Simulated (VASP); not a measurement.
Input of a VASP 6.6.1 run:

INCAR

```
  AGGAC = 1.0
  AGGAX = 1.0
  ALDAC = 0.0
  ALDAX = 1.0
  ALGO = Normal
  EDIFF = 1E-7
  EDIFFG = -0.005
  ENCUT = 500
  GGA = B5
  GGA_COMPAT = False
  IBRION = 2
  ISIF = 3
  ISMEAR = -1
  LASPH = True
  LCHARG = False
  LREAL = False
  LWAVE = False
  NELM = 120
  NELMIN = 4
  NSW = 80
  PREC = Accurate
  SIGMA = 0.05
```

File KPOINTS:

```
k-points
0
Gamma
  8 8 8
```

Contents of POSCAR:

```
AlP
1.0
    0.0000000000      2.7255000000      2.7255000000
    2.7255000000      0.0000000000      2.7255000000
    2.7255000000      2.7255000000      0.0000000000
P Al
1 1
Direct
    0.7500000000      0.7500000000      0.7500000000
    0.0000000000      0.0000000000      0.0000000000
```

Potentials or basis: VASP PAW PBE potentials, release 64 (P, Al).

Launch:

```console
$ cat potpaw_PBE.64/P/POTCAR potpaw_PBE.64/Al/POTCAR > POTCAR
$ mpirun -np 1 vasp_std > vasp.out
```

Estimate the relaxed cell.

a = 3.934 Å, b = 3.934 Å, c = 3.934 Å, α = 60.00°, β = 60.00°, γ = 60.00°.

Estimate the space group after relaxing (to 0.05 Å).

F-43m (No. 216).

What does it give for the band gap on the k mesh?

1.94 eV, indirect (least direct gap 2.89 eV).

What does it give for the relaxed volume?

21.53 Å³/atom.

The path:
| step | energy change (eV) | largest force (eV/Å) | pressure (GPa) | volume (Å³) |
| --- | --- | --- | --- | --- |
| 1 | 0.0000 | 0.0000 | 5.27 | 40.49 |
| 2 | -0.0289 | 0.0000 | -2.34 | 44.52 |
| 3 | -0.0399 | 0.0000 | 0.00 | 43.06 |

Caveat: the PAW data sets were made with another functional, which shifts forces and pressure a little. A k mesh can miss the band edges.

Cost: the BLYP cell relaxation behind this (2 atoms in its input) needed 34 s (wall time) on one MPI rank of AMD EPYC 9R45 (Zen 5). The host was shared with other jobs, which can slow a run.
